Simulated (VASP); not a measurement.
Sm, 1 atom in the cell. The cell holds a cluster in a box, 1 atom: a = 10.000 Å, b = 10.000 Å, c = 10.000 Å, α = 90.00°, β = 90.00°, γ = 90.00°. 

| Item | Value |
| --- | --- |
| Program | VASP 6.6.1 |
| Task | single point |
| Functional | PBE |
| Potentials or basis | VASP PAW PBE potentials, release 64 (Sm) |
| Cutoff | 520 eV |
| k mesh | 1 × 1 × 1 |
| Occupations | fermi-dirac, width 0.1 eV |
| Spin | no spin polarisation |
| Dipole correction | no |
| Further INCAR settings | ALGO = Normal; EDIFF = 1e-06; NBANDS = 14 |

Potentials or basis: VASP PAW PBE potentials, release 64 (Sm).

Launch:

```console
$ cat potpaw_PBE.64/Sm/POTCAR > POTCAR
$ mpirun -np 1 vasp_gam > vasp.out
```

Hardware: 1 thread of Intel(R) Xeon(R) Platinum 8259CL CPU @ 2.50GHz (Skylake/Cascade Lake), on a shared host.

Problem. How long does it take, and how much memory?

Solution. It took 6 min on 1 thread of Intel(R) Xeon(R) Platinum 8259CL CPU @ 2.50GHz (Skylake/Cascade Lake) (shared host), peak memory 0.9 GiB. Counts: scf iterations 80, k points 1.
